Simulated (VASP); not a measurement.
# LuGaAs2 (P1) in VASP: a series of runs

Runs on LuGaAs2. Level: PBEsol. Tasks: single point.

Program: VASP 6.6.1. These are calculated values, not measurements. Logs are shortened: lines on timing, memory, paths and dates and some standing lists are left out, and cuts for length are marked.

## 1. The cell of the first run

The typed cell holds 4 atoms: a = 6.741 Å, b = 6.741 Å, c = 6.741 Å, α = 33.30°, β = 33.30°, γ = 33.30°.

## 2. Single point, PBEsol

INCAR

```
SYSTEM = LuGaAs2
  PREC = Accurate
  ENCUT = 520
  EDIFF = 1E-7
  ISMEAR = -1
  SIGMA = 0.039
  LREAL = .FALSE.
  LASPH = .TRUE.
  NELM = 100
  ALGO = Normal
  ISIF = 2
  LWAVE = .FALSE.
  LCHARG = .FALSE.
  GGA = PS
  NBANDS = 32
```

KPOINTS

```
regular mesh
0
G
  4 4 4
  0 0 0
```

POSCAR

```
LuGaAs2
1.0
    1.9316410000      1.1152330000      6.3614290000
   -1.9316410000      1.1152330000      6.3614290000
    0.0000000000     -2.2304670000      6.3614290000
Ga Lu As
1 1 2
Direct
    0.9940396893      0.0094804467     -0.0024565385
    0.5102435014      0.4987838151      0.4830237620
    0.2465764690      0.2741561279      0.2618403125
    0.7378936226      0.7457361772      0.7561501302
```

Potentials or basis: VASP PAW PBE potentials, release 64 (Ga_d, Lu, As).

The run is started by

```console
> cat potpaw_PBE.64/Ga_d/POTCAR potpaw_PBE.64/Lu/POTCAR potpaw_PBE.64/As/POTCAR > POTCAR
> mpirun -np 1 vasp_std > vasp.out
```

OUTCAR:

```text
SYSTEM = LuGaAs2
   PREC = Accurate
   ENCUT = 520
   EDIFF = 1E-7
   ISMEAR = -1
   LREAL = .FALSE.
   LASPH = .TRUE.
   NELM = 100
   ISIF = 2
   GGA = PS

 ion  position               nearest neighbor table
   1  0.994  0.009  0.998-   3 2.62   3 2.62   3 2.65   4 2.67   4 2.69   4 2.73
   2  0.510  0.499  0.483-   4 2.68   4 2.76   4 2.81   3 2.83   3 2.93   3 2.94
   3  0.247  0.274  0.262-   1 2.62   1 2.62   1 2.65   2 2.83   2 2.93   2 2.94
   4  0.738  0.746  0.756-   1 2.67   2 2.68   1 2.69   1 2.73   2 2.76   2 2.81

  LATTYP: Found a trigonal (rhomboedric) cell.
 ALAT       =     6.7411245738
 COS(alpha) =     0.8357829978

  Lattice vectors:

 A1 = (   1.9316410000,   1.1152330000,   6.3614290000)
 A2 = (  -1.9316410000,   1.1152330000,   6.3614290000)
 A3 = (   0.0000000000,  -2.2304670000,   6.3614290000)

Analysis of symmetry for initial positions (statically):
=====================================================================
 Subroutine PRICEL returns:
 Original cell was already a primitive cell.

 Routine SETGRP: Setting up the symmetry group for a
 trigonal (rhombohedral) supercell.

 Subroutine GETGRP returns: Found  1 space group operations
 (whereof  1 operations were pure point group operations)
 out of a pool of 12 trial point group operations.

The static configuration has the point symmetry C_1 .

Analysis of symmetry for dynamics (positions and initial velocities):
=====================================================================
 Subroutine PRICEL returns:
 Original cell was already a primitive cell.

 Routine SETGRP: Setting up the symmetry group for a
 trigonal (rhombohedral) supercell.

 Subroutine GETGRP returns: Found  1 space group operations
 (whereof  1 operations were pure point group operations)
 out of a pool of 12 trial point group operations.

The dynamic configuration has the point symmetry C_1 .

 Subroutine INISYM returns: Found  1 space group operations
 (whereof  1 operations are pure point group operations),
 and found     1 'primitive' translations

----------------------------------------------------------------------------------------

                                     Primitive cell

  volume of cell :      82.2239

  direct lattice vectors                    reciprocal lattice vectors
     1.931641000  1.115233000  6.361429000     0.258847270  0.149445557  0.052399136
    -1.931641000  1.115233000  6.361429000    -0.258847270  0.149445557  0.052399136
     0.000000000 -2.230467000  6.361429000     0.000000000 -0.298891114  0.052399112

  length of vectors
     6.741124574  6.741124574  6.741124681     0.303449425  0.303449425  0.303449444

  position of ions in fractional coordinates (direct lattice)
     0.994039689  0.009480447  0.997543462
     0.510243501  0.498783815  0.483023762
     0.246576469  0.274156128  0.261840312
     0.737893623  0.745736177  0.756150130

  ion indices of the primitive-cell ions
   primitive index   ion index
                 1           1
                 2           2
                 3           3
                 4           4

----------------------------------------------------------------------------------------

 KPOINTS: regular mesh

Automatic generation of k-mesh.
 Grid dimensions read from file:
 generate k-points for:    4    4    4

 Generating k-lattice:

  Cartesian coordinates                     Fractional coordinates (reciprocal lattice)
     0.064711818  0.037361389  0.013099784     0.250000000  0.000000000  0.000000000
    -0.064711818  0.037361389  0.013099784     0.000000000  0.250000000  0.000000000
     0.000000000 -0.074722778  0.013099778     0.000000000  0.000000000  0.250000000

  Length of vectors
     0.075862356  0.075862356  0.075862361

  Shift w.r.t. Gamma in fractional coordinates (k-lattice)
     0.000000000  0.000000000  0.000000000

 Subroutine IBZKPT returns following result:
 ===========================================

 Found     36 irreducible k-points:

 Following reciprocal coordinates:
            Coordinates               Weight
  0.000000  0.000000  0.000000      1.000000
  0.250000  0.000000 -0.000000      2.000000
  0.000000  0.250000 -0.000000      2.000000
  0.000000  0.000000  0.250000      2.000000
  0.500000  0.000000 -0.000000      1.000000
  0.000000  0.500000 -0.000000      1.000000
[... 16 lines left out ...]
  0.250000  0.250000  0.250000      2.000000
  0.500000  0.250000  0.250000      2.000000
 [... further k-points ...]
   k-points           NKPTS =     36   k-points in BZ     NKDIM =     36   number of bands    NBANDS=     32
   number of dos      NEDOS =    301   number of ions     NIONS =      4
   total plane-waves  NPLWV = 125000
   dimension x,y,z NGX =    50 NGY =   50 NGZ =   50
   dimension x,y,z NGXF=   100 NGYF=  100 NGZF=  100
   ions per type =               1   1   2
   NGX,Y,Z   is equivalent  to a cutoff of  12.33, 12.33, 12.33 a.u.
[... 43 lines left out ...]
  energy-cutoff  :      520.00
  volume of cell :       82.22
 maximum number of plane-waves:      2229
   NGX = 25   NGY = 25   NGZ = 25

 number of electron      48.0000008 magnetization

 Free energy of the ion-electron system (eV)
  ---------------------------------------------------
  ext. energy  EPLUGINS =         0.00000000
  ---------------------------------------------------
  free energy    TOTEN  =       -20.51117889 eV

  energy without entropy =      -20.49849045  energy(sigma->0) =      -20.50483467

 E-fermi :   4.7729     XC(G=0): -10.9749

 val. band max:        4.7666906225   @ k =   0.0000   0.0000   0.0000
 cond. band min:       4.7783060564   @ k =  -0.2500   0.2500   0.2500
 fundamental gap:      0.0116154339
 Fermi energy:         4.7729490146

 k-point     1 :       0.0000    0.0000    0.0000
  band No.  band energies     occupation
      1     -51.5129      2.00000
      2     -22.2864      2.00000
      3     -22.1355      2.00000
      4     -22.1310      2.00000
      5     -10.3520      2.00000
      6     -10.3509      2.00000
[... 24 lines left out ...]
     31       9.0130      0.00000
     32       9.4457      0.00000

 k-point     2 :       0.2500    0.0000   -0.0000
  band No.  band energies     occupation
      1     -51.5107      2.00000
      2     -22.2713      2.00000
      3     -22.2065      2.00000
      4     -22.1523      2.00000
      5     -10.3914      2.00000
      6     -10.3441      2.00000
[... 24 lines left out ...]
     31      10.7627      0.00000
     32      11.6884      0.00000

 k-point     3 :       0.0000    0.2500   -0.0000
  band No.  band energies     occupation
      1     -51.5107      2.00000
      2     -22.2706      2.00000
      3     -22.2112      2.00000
      4     -22.1484      2.00000
      5     -10.3905      2.00000
      6     -10.3448      2.00000
[... 24 lines left out ...]
     31      10.7288      0.00000
     32      11.6199      0.00000

 k-point     4 :       0.0000    0.0000    0.2500
  band No.  band energies     occupation
      1     -51.5107      2.00000
      2     -22.2704      2.00000
      3     -22.2097      2.00000
      4     -22.1508      2.00000
      5     -10.3914      2.00000
      6     -10.3441      2.00000
[... 24 lines left out ...]
     31      10.7595      0.00000
     32      11.7006      0.00000

 k-point     5 :       0.5000    0.0000   -0.0000
  band No.  band energies     occupation
      1     -51.5086      2.00000
      2     -22.2854      2.00000
      3     -22.2504      2.00000
      4     -22.1694      2.00000
      5     -10.4301      2.00000
      6     -10.3419      2.00000
[... 584 lines left out ...]
     31       9.8990      0.00000
     32      10.8752      0.00000

 k-point    22 :      -0.0000    0.5000    0.5000
  band No.  band energies     occupation
      1     -51.5086      2.00000
      2     -22.2854      2.00000
      3     -22.2504      2.00000
      4     -22.1694      2.00000
      5     -10.4328      2.00000
      6     -10.3422      2.00000
[... 24 lines left out ...]
     31       9.9208      0.00000
     32      10.8031      0.00000

 k-point    23 :       0.2500    0.2500    0.2500
  band No.  band energies     occupation
      1     -51.5129      2.00000
      2     -22.2868      2.00000
      3     -22.1356      2.00000
      4     -22.1310      2.00000
      5     -10.3520      2.00000
      6     -10.3508      2.00000
[... 24 lines left out ...]
     31       8.0626      0.00000
     32      10.9785      0.00000

 k-point    24 :       0.5000    0.2500    0.2500
  band No.  band energies     occupation
      1     -51.5107      2.00000
      2     -22.2715      2.00000
      3     -22.2065      2.00000
      4     -22.1523      2.00000
      5     -10.3924      2.00000
      6     -10.3441      2.00000
[... 24 lines left out ...]
     31      10.3952      0.00000
     32      10.5097      0.00000

 [... further k-points ...]

------------------------ aborting loop because EDIFF is reached ----------------------------------------

  FORCE on cell =-STRESS in cart. coord.  units (eV):
  Direction    XX          YY          ZZ          XY          YZ          ZX
  --------------------------------------------------------------------------------------
  -------------------------------------------------------------------------------------
  Total        0.5846615      1.1411748      0.7121672     -0.1476851     -0.4013522      0.2031997
  in kB       11.3924462     22.2364092     13.8769644     -2.8777251     -7.8205651      3.9594563
  external PRESSURE =      15.8352733 kB  Pullay stress =       0.0000000 kB

 VOLUME and BASIS-vectors are now :
 -----------------------------------------------------------------------------
  energy-cutoff  :      520.00
  volume of cell :       82.22
      direct lattice vectors                 reciprocal lattice vectors
     1.931641000  1.115233000  6.361429000     0.258847270  0.149445557  0.052399136
    -1.931641000  1.115233000  6.361429000    -0.258847270  0.149445557  0.052399136
     0.000000000 -2.230467000  6.361429000     0.000000000 -0.298891114  0.052399112

 POSITION                                       TOTAL-FORCE (eV/Angst)
 -----------------------------------------------------------------------------------
      1.90181     -1.10583     12.72962        -0.058238     -0.103778     -0.016081
      0.02214      0.04793      9.49158        -0.154103     -0.319160      0.614626
     -0.05327     -0.00329      4.97828         0.125587      0.096444     -0.369146
     -0.01515     -0.03197     14.24820         0.086754      0.326494     -0.229398
 -----------------------------------------------------------------------------------
    total drift:                               -0.000045     -0.000016     -0.001100

  FREE ENERGIE OF THE ION-ELECTRON SYSTEM (eV)
  ---------------------------------------------------
  free  energy   TOTEN  =       -20.5111788885 eV

  energy  without entropy=      -20.4984904473  energy(sigma->0) =      -20.50483467
```

It took 6.8 min on 1 thread of Intel Xeon Platinum 8175M at 2.50GHz (Skylake/Cascade Lake), shared host; peak memory 0.43 GiB.

What came out:

```
Free energy            : -20.5112 eV
Pressure               : 1.6 GPa
Largest force          : 0.709 eV/Å
Band gap on the k mesh : zero (bands 24 and 25 overlap by 1.33 eV)
```

Forces in eV/Å, atoms in the order of the input:
```
Ga  -0.058 -0.104 -0.016
Lu  -0.154 -0.319  0.615
As   0.126  0.096 -0.369
As   0.087  0.326 -0.229
```

Caveat: the k points lie up to 0.48 Å⁻¹ apart, too coarse for converged energies and pressures of a metal; the atoms stand as in a frame of molecular dynamics; the PAW data sets were made with another functional, which shifts forces and pressure a little; spin-orbit coupling is left out, which moves the levels of the heavy elements.

## 3. Single point, PBEsol

This run uses another cell than the first one, of 20.62 Å³/atom.

INCAR

```
  PREC = Accurate
  ENCUT = 520
  EDIFF = 1E-6
  ISMEAR = -1
  SIGMA = 0.039
  LREAL = False
  LASPH = True
  NELM = 80
  ALGO = Normal
  ISIF = 2
  LWAVE = False
  LCHARG = False
  GGA = PS
  NBANDS = 32
```

KPOINTS

```
Automatic mesh
0
Gamma
  4 4 4
```

POSCAR

```
LuGaAs2
1.0
    1.9336760000      1.1164080000      6.3681310000
   -1.9336760000      1.1164080000      6.3681310000
    0.0000000000     -2.2328170000      6.3681310000
Ga Lu As
1 1 2
Direct
    0.9926118220      0.0052385495      0.0015478821
    0.5088377078      0.4980427245      0.4877409880
    0.2477587207      0.2714633124      0.2600896677
    0.7427076078      0.7426853704      0.7505203534
```

Potentials or basis: VASP PAW PBE potentials, release 64 (Ga_d, Lu, As).

The run is started by

```console
> cat potpaw_PBE.64/Ga_d/POTCAR potpaw_PBE.64/Lu/POTCAR potpaw_PBE.64/As/POTCAR > POTCAR
> mpirun -np 1 vasp_std > vasp.out
```

It took 6.1 min on 1 thread of Intel Xeon Platinum 8175M at 2.50GHz (Skylake/Cascade Lake), shared host; peak memory 0.42 GiB.

Results (log left out):

- Free energy: -20.5420 eV
- Pressure: 1.1 GPa
- Largest force: 0.428 eV/Å
- Band gap on the k mesh: zero (bands 24 and 25 overlap by 1.38 eV)

Forces in eV/Å, atoms in the order of the input:
```
Ga  -0.039 -0.040  0.032
Lu  -0.116 -0.180  0.371
As   0.121  0.055 -0.337
As   0.034  0.165 -0.066
```

Stress tensor (GPa, compression positive):
```
 0.92 -0.12  0.56
-0.12  1.34 -0.36
 0.56 -0.36  1.02
```

Levels at points of the mesh, in eV from the Fermi level:
| k point | band 20 | band 21 | band 22 | band 23 | band 24 | band 25 | band 26 | band 27 | band 28 | band 29 |
| --- | --- | --- | --- | --- | --- | --- | --- | --- | --- | --- |
| (0.00, 0.00, 0.00) | -1.40 | -1.37 | -0.11 | 0.01 | 0.22 | 0.54 | 2.28 | 2.33 | 2.48 | 2.78 |
| (0.50, 0.00, 0.00) | -4.97 | -3.65 | -2.74 | -1.70 | -0.39 | 0.80 | 1.21 | 3.08 | 3.19 | 4.64 |
| (0.00, 0.50, 0.00) | -4.97 | -3.74 | -2.73 | -1.64 | -0.38 | 0.86 | 1.22 | 3.05 | 3.21 | 4.64 |
| (0.00, 0.00, 0.50) | -4.97 | -3.67 | -2.73 | -1.68 | -0.38 | 0.85 | 1.17 | 3.06 | 3.19 | 4.63 |
| (0.50, 0.50, 0.00) | -4.76 | -2.25 | -1.93 | -1.43 | -1.36 | -1.13 | 0.30 | 3.14 | 4.57 | 4.61 |
| (0.50, 0.00, 0.50) | -4.77 | -2.23 | -1.98 | -1.38 | -1.36 | -1.17 | 0.33 | 3.19 | 4.57 | 4.64 |
| (0.00, 0.50, 0.50) | -4.76 | -2.26 | -1.95 | -1.46 | -1.37 | -1.10 | 0.32 | 3.16 | 4.58 | 4.65 |
| (0.50, 0.50, 0.50) | -3.37 | -1.44 | -1.39 | 0.16 | 0.19 | 1.83 | 2.06 | 2.12 | 2.51 | 3.00 |

Caveat: the k points lie up to 0.48 Å⁻¹ apart, too coarse for converged energies and pressures of a metal; the atoms stand as in a frame of molecular dynamics; the PAW data sets were made with another functional, which shifts forces and pressure a little; spin-orbit coupling is left out, which moves the levels of the heavy elements.

## 4. Single point, PBEsol

This run uses another cell than the first one, of 20.94 Å³/atom.

INCAR

```
SYSTEM = LuGaAs2
PREC     = Accurate       ! precision mode
ENCUT    = 520            ! plane-wave cutoff, eV
EDIFF    = 1E-6           ! SCF threshold, eV
ISMEAR   = -1             ! smearing method
SIGMA    = 0.039          ! smearing width, eV
LREAL    = .FALSE.        ! projectors in reciprocal space
LASPH    = .TRUE.         ! aspherical terms in the spheres
NELM     = 80             ! most SCF steps
ALGO     = Normal         ! electronic algorithm
ISIF     = 2              ! what is computed and relaxed
LWAVE    = .FALSE.        ! write WAVECAR
LCHARG   = .FALSE.        ! write CHGCAR
GGA      = PS             ! functional
NBANDS   = 32             ! bands
```

KPOINTS

```
regular mesh
0
G
  4 4 4
  0 0 0
```

POSCAR

```
LuGaAs2
1.0
    1.9435370000      1.1221010000      6.4006050000
   -1.9435370000      1.1221010000      6.4006050000
    0.0000000000     -2.2442030000      6.4006050000
Ga Lu As
1 1 2
Direct
    0.9948947793      0.0023754704      0.0020234108
    0.5053702110      0.4976152776      0.4941175196
    0.2509437033      0.2634281582      0.2608000168
    0.7443076742      0.7431258084      0.7450331357
```

The run is started by

```console
> cat potpaw_PBE.64/Ga_d/POTCAR potpaw_PBE.64/Lu/POTCAR potpaw_PBE.64/As/POTCAR > POTCAR
> mpirun -np 1 vasp_std > vasp.out
```

Wall time 5.6 min (1 thread of Intel Xeon Platinum 8175M at 2.50GHz (Skylake/Cascade Lake), shared host); peak memory 0.43 GiB.

It converged, with:

* Free energy: -20.5628 eV
* Pressure: -0.3 GPa
* Largest force: 0.271 eV/Å
* Band gap on the k mesh: zero (bands 24 and 25 overlap by 1.44 eV)

Forces in eV/Å, atoms in the order of the input:
```
Ga  -0.016 -0.014  0.021
Lu  -0.072 -0.068  0.171
As   0.069  0.040 -0.259
As   0.019  0.042  0.068
```

Stress tensor (GPa, compression positive):
```
-0.34 -0.03  0.35
-0.03 -0.26  0.04
 0.35  0.04 -0.24
```

Levels at points of the mesh, in eV from the Fermi level:
```csv
k point,band 22,band 23,band 24,band 25,band 26,band 27
"(0.00, 0.00, 0.00)",-0.06,0.01,0.26,0.42,2.30,2.32
"(0.50, 0.00, 0.00)",-2.67,-1.68,-0.37,0.80,1.19,3.06
"(0.00, 0.50, 0.00)",-2.67,-1.65,-0.36,0.84,1.20,3.05
"(0.00, 0.00, 0.50)",-2.67,-1.66,-0.37,0.83,1.19,3.05
"(0.50, 0.50, 0.00)",-1.91,-1.39,-1.35,-1.17,0.34,3.15
"(0.50, 0.00, 0.50)",-1.92,-1.37,-1.35,-1.18,0.35,3.16
"(0.00, 0.50, 0.50)",-1.90,-1.43,-1.34,-1.14,0.34,3.14
"(0.50, 0.50, 0.50)",-1.37,0.19,0.21,1.85,2.08,2.10
```

Caveat: the k points lie up to 0.47 Å⁻¹ apart, too coarse for converged energies and pressures of a metal; the atoms stand as in a frame of molecular dynamics; the PAW data sets were made with another functional, which shifts forces and pressure a little; spin-orbit coupling is left out, which moves the levels of the heavy elements.

## 5. Summary

| cell | gap on the mesh (eV) | pressure (GPa) | largest force (eV/Å) |
| --- | --- | --- | --- |
| a = 6.741 Å, angles 33.3°, 4 atoms, atomic positions A | none | 1.6 | 0.71 |
| a = 6.748 Å, angles 33.3°, 4 atoms, atomic positions B | none | 1.1 | 0.43 |
| a = 6.783 Å, angles 33.3°, 4 atoms, atomic positions C | none | -0.3 | 0.27 |

Alike in all rows: task single point; level PBEsol; potentials or basis VASP PAW PBE potentials, release 64 (Ga_d, Lu, As); no spin polarisation; k mesh 4 × 4 × 4; cutoff (eV) 520; smearing fermi-dirac 0.039 eV.

Caveats: all runs use coarse meshes; the atoms stand as in a frame of molecular dynamics; the PAW data sets were made with another functional, which shifts forces and pressure a little; spin-orbit coupling is left out, which moves the levels of the heavy elements.

Total energies depend on the potentials used, so only differences within one code and one set of settings carry meaning.
